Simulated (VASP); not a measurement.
# ErC4 (Cmmm) in VASP: single point with PBE

Aim: the single point of ErC4 with PBE.

Program: VASP 6.6.1. These are calculated values, not measurements. Logs are shortened: lines on timing, memory, paths and dates and some standing lists are left out, and cuts for length are marked.

## (1) The cell of the first run

It takes space group Cmmm (No. 65, orthorhombic). Conventional cell: a = 4.308 Å, b = 4.552 Å, c = 7.701 Å, α = 90.00°, β = 90.00°, γ = 90.00°. Er (site symmetry mmm) has 12 C at 2.15 to 2.85 Å within 2.9 Å. Within 2.3 Å of C (site symmetry mm2) lie 2 C at 1.72 to 2.13 Å. C (site symmetry mmm) has 2 C at 1.72 Å and 4 Er at 2.15 to 2.28 Å within 2.3 Å. Within 2.8 Å of C (site symmetry mmm) lie 2 C at 2.13 Å.

The cell was generated, and may not be a known phase.

## (2) Single point, PBE

File INCAR:

```
SYSTEM = ErC4
PREC     = Accurate       ! precision mode
ENCUT    = 800            ! plane-wave cutoff, eV
EDIFF    = 1E-6           ! SCF threshold, eV
ISMEAR   = 0              ! smearing method
SIGMA    = 0.1            ! smearing width, eV
LREAL    = .False.        ! projectors in reciprocal space
LASPH    = .True.         ! aspherical terms in the spheres
NELM     = 300            ! most SCF steps
ALGO     = All            ! electronic algorithm
ISIF     = 2              ! what is computed and relaxed
LWAVE    = .False.        ! write WAVECAR
LCHARG   = .False.        ! write CHGCAR
GGA      = PE             ! functional
NBANDS   = 27             ! bands
GGA_COMPAT= .False.      
LMAXMIX  = 6              ! l up to which the mixer works
ISEARCH  = 1            
KPAR     = 4
```

File KPOINTS:

```
Automatic mesh
0
Gamma
  6 6 2
  0 0 0
```

File POSCAR:

```
ErC4
1.0
    2.1537677600     -2.2757712200      0.0000000000
    2.1537677600      2.2757712200      0.0000000000
    0.0000000000      0.0000000000      7.7007746200
Er C
1 4
Direct
    0.5000000000      0.5000000000      0.5000000000
    0.0000000000      0.0000000000      0.2764643900
    0.0000000000      0.0000000000      0.7235356100
    0.0000000000      0.0000000000      0.5000000000
    0.0000000000      0.0000000000      0.0000000000
```

Potentials or basis: VASP PAW PBE potentials, release 64 (Er, C).

The run is started by

```bash
> cat potpaw_PBE.64/Er/POTCAR potpaw_PBE.64/C/POTCAR > POTCAR
> mpirun -np 4 vasp_std > vasp.out
```

OUTCAR:

```text
SYSTEM = ErC4
   PREC = Accurate
   ENCUT = 800
   EDIFF = 1E-6
   ISMEAR = 0
   LREAL = .False.
   LASPH = .True.
   NELM = 300
   ISIF = 2
   GGA = PE

 ion  position               nearest neighbor table
   1  0.500  0.500  0.500-   4 2.15   4 2.15   4 2.28   4 2.28   2 2.76   2 2.76   3 2.76   3 2.76
                             3 2.85   2 2.85   2 2.85   3 2.85
   2  0.000  0.000  0.276-   4 1.72   1 2.76   1 2.76   1 2.85   1 2.85
   3  0.000  0.000  0.724-   4 1.72   1 2.76   1 2.76   1 2.85   1 2.85
   4  0.000  0.000  0.500-   2 1.72   3 1.72   1 2.15   1 2.15   1 2.28   1 2.28
   5  0.000  0.000  0.000-

  LATTYP: Found a base centered orthorhombic cell.
 ALAT       =     4.3075355200
 B/A-ratio  =     1.0566465253
 C/A-ratio  =     1.7877448913

  Lattice vectors:

 A1 = (   2.1537677600,  -2.2757712200,   0.0000000000)
 A2 = (   2.1537677600,   2.2757712200,   0.0000000000)
 A3 = (   0.0000000000,   0.0000000000,   7.7007746200)

Analysis of symmetry for initial positions (statically):
=====================================================================
 Subroutine PRICEL returns:
 Original cell was already a primitive cell.

 Routine SETGRP: Setting up the symmetry group for a
 base centered orthorhombic supercell.

 Subroutine GETGRP returns: Found  8 space group operations
 (whereof  8 operations were pure point group operations)
 out of a pool of  8 trial point group operations.

The static configuration has the point symmetry D_2h.

Analysis of symmetry for dynamics (positions and initial velocities):
=====================================================================
 Subroutine PRICEL returns:
 Original cell was already a primitive cell.

 Routine SETGRP: Setting up the symmetry group for a
 base centered orthorhombic supercell.

 Subroutine GETGRP returns: Found  8 space group operations
 (whereof  8 operations were pure point group operations)
 out of a pool of  8 trial point group operations.

The dynamic configuration has the point symmetry D_2h.

 Subroutine INISYM returns: Found  8 space group operations
 (whereof  8 operations are pure point group operations),
 and found     1 'primitive' translations

----------------------------------------------------------------------------------------

                                     Primitive cell

  volume of cell :      75.4904

  direct lattice vectors                    reciprocal lattice vectors
     2.153767760 -2.275771220  0.000000000     0.232151307 -0.219705740  0.000000000
     2.153767760  2.275771220  0.000000000     0.232151307  0.219705740  0.000000000
     0.000000000  0.000000000  7.700774620     0.000000000  0.000000000  0.129857066

  length of vectors
     3.133344892  3.133344892  7.700774620     0.319632354  0.319632354  0.129857066

  position of ions in fractional coordinates (direct lattice)
     0.500000000  0.500000000  0.500000000
     0.000000000  0.000000000  0.276464390
     0.000000000  0.000000000  0.723535610
     0.000000000  0.000000000  0.500000000
     0.000000000  0.000000000  0.000000000

  ion indices of the primitive-cell ions
   primitive index   ion index
                 1           1
                 2           2
                 3           3
                 4           4
                 5           5

----------------------------------------------------------------------------------------

 KPOINTS: Automatic mesh

Automatic generation of k-mesh.
 Grid dimensions read from file:
 generate k-points for:    6    6    2

 Generating k-lattice:

  Cartesian coordinates                     Fractional coordinates (reciprocal lattice)
     0.038691884 -0.036617623  0.000000000     0.166666667 -0.000000000  0.000000000
     0.038691884  0.036617623  0.000000000    -0.000000000  0.166666667  0.000000000
     0.000000000  0.000000000  0.064928533     0.000000000  0.000000000  0.500000000

  Length of vectors
     0.053272059  0.053272059  0.064928533

  Shift w.r.t. Gamma in fractional coordinates (k-lattice)
     0.000000000  0.000000000  0.000000000

 Subroutine IBZKPT returns following result:
 ===========================================

 Found     26 irreducible k-points:

 Following reciprocal coordinates:
            Coordinates               Weight
  0.000000  0.000000  0.000000      1.000000
  0.166667 -0.000000  0.000000      4.000000
  0.333333 -0.000000  0.000000      4.000000
  0.500000 -0.000000  0.000000      2.000000
  0.166667  0.166667  0.000000      2.000000
  0.333333  0.166667  0.000000      4.000000
[... 16 lines left out ...]
  0.333333  0.333333  0.500000      2.000000
  0.500000  0.333333  0.500000      4.000000
 [... further k-points ...]
   k-points           NKPTS =     26   k-points in BZ     NKDIM =     26   number of bands    NBANDS=     27
   number of dos      NEDOS =    301   number of ions     NIONS =      5
   total plane-waves  NPLWV =  64800
   dimension x,y,z NGX =    30 NGY =   30 NGZ =   72
   dimension x,y,z NGXF=    60 NGYF=   60 NGZF=  144
   ions per type =               1   4
   NGX,Y,Z   is equivalent  to a cutoff of  15.92, 15.92, 15.54 a.u.
   NGXF,Y,Z  is equivalent  to a cutoff of  31.83, 31.83, 31.09 a.u.
 SYSTEM =  ErC4
   PREC   = accura    normal or accurate (medium, high low for compatibility)
   ISTART =      0    job   : 0-new  1-cont  2-samecut
   ICHARG =      2    charge: 1-file 2-atom 10-const
   ISPIN  =      1    spin polarized calculation?
   LNONCOLLINEAR =      F non collinear calculations
   LSORBIT =      F    spin-orbit coupling
   LASPH  =      T    aspherical Exc in radial PAW
   ENCUT  =  800.0 eV  58.80 Ry    7.67 a.u.   7.23  7.23 17.76*2*pi/ulx,y,z
   NELM   =    300;   NELMIN=  2; NELMDL= -5     # of ELM steps
   EDIFF  = 0.1E-05   stopping-criterion for ELM
   LREAL  =      F    real-space projection
   EDIFFG = 0.1E-04   stopping-criterion for IOM
   NSW    =      0    number of steps for IOM
   IBRION =     -1    ionic relax: 0-MD 1-quasi-New 2-CG
   NFREE  =      0    steps in history (QN), initial steepest desc. (CG)
   ISIF   =      2    stress and relaxation
   ISYM   =      2    0-nonsym 1-usesym 2-fastsym
   POTIM  = 0.5000    time-step for ionic-motion
   TEBEG  =    0.0;   TEEND  =   0.0 temperature during run
   PSTRESS=    0.0 pullay stress
   NELECT =      38.0000    total number of electrons
   NUPDOWN=      -1.0000    fix difference up-down
   EMIN   =  10.00;   EMAX   =-10.00  energy-range for DOS
   EFERMI =   0.00;   METHOD = LEGACY
   ISMEAR =     0;   SIGMA  =   0.10  broadening in eV -4-tet -1-fermi 0-gaus
   EFERMI_NEDOS =   21; number of points for ismear=-14 and -15
   IALGO  =     58    algorithm
   IMIX   =      4    mixing-type and parameters
     AMIX     =   0.40;   BMIX     =  1.00
     AMIX_MAG =   1.60;   BMIX_MAG =  1.00
  volume/ion in A,a.u.               =      15.10       101.89
  Fermi-wavevector in a.u.,A,eV,Ry     =   1.302283  2.460958 23.074682  1.695941
  Thomas-Fermi vector in A             =   2.433361
   LORBIT       =      0    0 simple, 1 ext, 2 COOP (PROOUT), +10 PAW based schemes
   GGA     = PE    functional components
   LHFCALC =     F    Hartree Fock is set to
   AEXX    =    0.0000 exact exchange contribution
   IVDW    =     0    specifies the selected vdW correction
   LEPSILON=     F    determine dielectric tensor
   LRPA    =     F    only Hartree local field effects (RPA)
 non-spin polarized calculation
 Gauss-broadening in eV      SIGMA  =   0.10
  energy-cutoff  :      800.00
  volume of cell :       75.49
 maximum number of plane-waves:      3902
 NGX is ok and might be reduce to    30

 number of electron      38.0000003 magnetization

 Free energy of the ion-electron system (eV)
  ---------------------------------------------------
  ext. energy  EPLUGINS =         0.00000000
  ---------------------------------------------------
  free energy    TOTEN  =       -26.43224832 eV

  energy without entropy =      -26.33280020  energy(sigma->0) =      -26.38252426

 E-fermi :   1.3057     XC(G=0):  -9.8297

 val. band max:        1.2991746536   @ k =   0.1667   0.1667   0.5000
 cond. band min:       1.3029649498   @ k =   0.3333  -0.0000   0.0000
 fundamental gap:      0.0037902962
 Fermi energy:         1.3056999812

 k-point     1 :       0.0000    0.0000    0.0000
  band No.  band energies     occupation
      1     -46.1366      2.00000
      2     -20.4300      2.00000
      3     -20.3666      2.00000
      4     -20.0682      2.00000
      5     -12.5223      2.00000
      6      -9.2554      2.00000
[... 19 lines left out ...]
     26       5.4766      0.00000
     27       5.6586      0.00000

 k-point     2 :       0.1667   -0.0000    0.0000
  band No.  band energies     occupation
      1     -46.1165      2.00000
      2     -20.6930      2.00000
      3     -20.3761      2.00000
      4     -20.1193      2.00000
      5     -11.9550      2.00000
      6      -9.2544      2.00000
[... 19 lines left out ...]
     26       4.9945      0.00000
     27       5.7805      0.00000

 k-point     3 :       0.3333   -0.0000    0.0000
  band No.  band energies     occupation
      1     -46.0759      2.00000
      2     -21.4073      2.00000
      3     -20.2654      2.00000
      4     -20.0328      2.00000
      5     -10.8323      2.00000
      6      -9.2681      2.00000
[... 19 lines left out ...]
     26       6.0234      0.00000
     27       7.1945      0.00000

 k-point     4 :       0.5000   -0.0000    0.0000
  band No.  band energies     occupation
      1     -46.0555      2.00000
      2     -21.7299      2.00000
      3     -20.2085      2.00000
      4     -19.9789      2.00000
      5     -10.2169      2.00000
      6      -9.2839      2.00000
[... 19 lines left out ...]
     26       6.3966      0.00000
     27       7.2522      0.00000
[... 516 lines left out ...]
      4     -20.3320      2.00000
      5     -11.6762      2.00000
      6      -9.6288      2.00000
[... 19 lines left out ...]
     26       5.7300      0.00000
     27       7.9048      0.00000

 k-point    23 :       0.3333    0.3333    0.5000
  band No.  band energies     occupation
      1     -46.0165      2.00000
      2     -21.2602      2.00000
      3     -20.9122      2.00000
      4     -20.1398      2.00000
      5     -11.0652      2.00000
      6      -9.1830      2.00000
[... 19 lines left out ...]
     26       8.1234      0.00000
     27       8.3782      0.00000

 k-point    24 :       0.5000    0.3333    0.5000
  band No.  band energies     occupation
      1     -45.9969      2.00000
      2     -21.3862      2.00000
      3     -20.9368      2.00000
      4     -20.1042      2.00000
      5     -11.4684      2.00000
      6      -8.9845      2.00000
[... 19 lines left out ...]
     26       7.5186      0.00000
     27       7.9377      0.00000

 [... further k-points ...]

------------------------ aborting loop because EDIFF is reached ----------------------------------------

  FORCE on cell =-STRESS in cart. coord.  units (eV):
  Direction    XX          YY          ZZ          XY          YZ          ZX
  --------------------------------------------------------------------------------------
  -------------------------------------------------------------------------------------
  Total        9.6163164      4.7948092    -22.5044091      0.0000000      0.0000000      0.0000000
  in kB      204.0926873    101.7630293   -477.6241914      0.0000000      0.0000000      0.0000000
  external PRESSURE =     -57.2561583 kB  Pullay stress =       0.0000000 kB

 VOLUME and BASIS-vectors are now :
 -----------------------------------------------------------------------------
  energy-cutoff  :      800.00
  volume of cell :       75.49
      direct lattice vectors                 reciprocal lattice vectors
     2.153767760 -2.275771220  0.000000000     0.232151307 -0.219705740  0.000000000
     2.153767760  2.275771220  0.000000000     0.232151307  0.219705740  0.000000000
     0.000000000  0.000000000  7.700774620     0.000000000  0.000000000  0.129857066

 POSITION                                       TOTAL-FORCE (eV/Angst)
 -----------------------------------------------------------------------------------
      2.15377      0.00000      3.85039        -0.000000      0.000000      0.000000
      0.00000      0.00000      2.12899        -0.000000      0.000000      2.851056
      0.00000      0.00000      5.57178         0.000000      0.000000     -2.851056
      0.00000      0.00000      3.85039        -0.000000     -0.000000      0.000000
      0.00000      0.00000      0.00000        -0.000000     -0.000000      0.000000
 -----------------------------------------------------------------------------------
    total drift:                                0.000000      0.000000      0.000000

  FREE ENERGIE OF THE ION-ELECTRON SYSTEM (eV)
  ---------------------------------------------------
  free  energy   TOTEN  =       -26.4322483153 eV

  energy  without entropy=      -26.3327913406  energy(sigma->0) =      -26.38251983
```

Wall time 9.6 min (4 MPI ranks of Intel Xeon Platinum 8259CL at 2.50GHz (Skylake/Cascade Lake), shared host); peak memory 0.38 GiB.

What came out:

```
Free energy            : -26.4322 eV
Pressure               : -5.7 GPa
Largest force          : 2.851 eV/Å
Band gap on the k mesh : zero (bands 19 and 20 overlap by 0.63 eV)
```

Forces on the atoms (eV/Å):
```
Er   0.000  0.000  0.000
C    0.000  0.000  2.851
C    0.000  0.000 -2.851
C    0.000  0.000  0.000
C    0.000  0.000  0.000
```

Caveat: the k points lie up to 0.41 Å⁻¹ apart, too coarse for converged energies and pressures of a metal; spin-orbit coupling is left out, which moves the levels of the heavy elements; semilocal functionals describe open f shells poorly, which spoils levels, moments and volumes; forces of over 1 eV/Å act on the atoms, so gaps and moduli don't describe the material at rest. Spin polarisation is off, so any magnetic state and its effect on volume and gap are missing.
